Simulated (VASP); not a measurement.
The system is BN.

```
B N
1.0
     2.49824    0.00000    0.00000
    -1.24912    2.16354    0.00000
     0.00000    0.00000    6.63570
B N
2 2
Cartesian
  0.0000 1.4424 1.6589
  1.2491 0.7212 4.9768
  0.0000 1.4424 4.9768
  1.2491 0.7212 1.6589
```

```yaml
Program: VASP 6.6.1
Task: relaxation of cell and atoms
Functional: PBE
Potentials_or_basis: VASP PAW PBE potentials, release 64 (B, N)
Cutoff: 600 eV
k_mesh: 12 × 12 × 4
Occupations: gaussian, width 0.01 eV
Spin: no spin polarisation
```

At the start: pressure 5.0 GPa; volume 8.97 Å³/atom.

Task: Where does the relaxation end?

Result: Over 7 steps the energy falls by 11.6 meV/atom and the volume is 10.47 Å³/atom (+16.8 %); space group P6_3/mmc (No. 194, to 0.1 Å) before and after.

Step by step:
```
step  energy change (eV)  largest force (eV/Å)  pressure (GPa)  volume (Å³)
   1              0.0000                0.0000            4.98        35.87
   2              0.0153                0.0000           -6.39        37.33
   3             -0.0092                0.0000            0.44        36.41
   4             -0.0131                0.0000            0.40        36.66
   5             -0.0231                0.0000            0.30        37.41
   6             -0.0368                0.0000            0.20        38.90
   7             -0.0463                0.0000            0.10        41.89
```

Final structure:
```
B N
1.0
     2.51175    0.00000    0.00000
    -1.25588    2.17524    0.00000
     0.00000    0.00000    7.66632
B N
2 2
Direct
  0.33333 0.66667 0.25000
  0.66667 0.33333 0.75000
  0.33333 0.66667 0.75000
  0.66667 0.33333 0.25000
```

Caveat: the volume moved by over 15 % at a fixed basis, so the end points are rough; this functional lacks dispersion, which binds layers or chains, so the pressure and a relaxed spacing across them are unreliable.

Time and hardware: the PBE cell relaxation behind this (4 atoms in its input) needed 3 min on one MPI rank of Intel Xeon 8481C. The command was `mpirun -np 1 vasp_std > vasp.out`. The host was shared with other jobs.
